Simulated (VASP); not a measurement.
Input of a VASP 6.6.1 run:

File INCAR:

```
SYSTEM = SbW
PREC = Accurate ; ENCUT = 500
EDIFF = 1E-6 ; ISMEAR = 0
SIGMA = 0.1 ; LREAL = .False.
LASPH = .True. ; NELM = 120
ALGO = Normal ; ISIF = 2
LWAVE = .False. ; LCHARG = .False.
GGA = PE ; NBANDS = 48
GGA_COMPAT = .False.
```

File KPOINTS:

```
Automatic mesh
0
Gamma
  8 8 8
  0 0 0
```

File POSCAR:

```
SbW
1.0
    5.3386561263      0.0000000000      0.0000000000
    0.0000000000      5.3386561263      0.0000000000
    0.0000000000      0.0000000000      5.3386561263
Sb W
4 4
Direct
    0.1592739969      0.1592739969      0.1592739969
    0.3407260031      0.8407260031      0.6592739969
    0.6592739969      0.3407260031      0.8407260031
    0.8407260031      0.6592739969      0.3407260031
    0.8669622591      0.8669622591      0.8669622591
    0.6330377409      0.1330377409      0.3669622591
    0.3669622591      0.6330377409      0.1330377409
    0.1330377409      0.3669622591      0.6330377409
```

Potentials or basis: VASP PAW PBE potentials, release 64 (Sb, W_sv).

The run is started by

```sh
$ cat potpaw_PBE.64/Sb/POTCAR potpaw_PBE.64/W_sv/POTCAR > POTCAR
$ mpirun -np 1 vasp_std > vasp.out
```

(1) Estimate the largest force.

(2) Predict the band gap on the k mesh.

(3) What does it give for the pressure?

## Answers

(1) 0.004 eV/Å.

(2) zero (bands 38 and 39 overlap by 0.41 eV).

(3) 0.0 GPa.

Caveat: spin-orbit coupling is left out, which moves the levels of the heavy elements.

Run time: the PBE single point behind this (8 atoms in its input) took 8.1 min of wall time on one MPI rank of Intel Xeon 8481C. The host was shared with other jobs, which can slow a run.
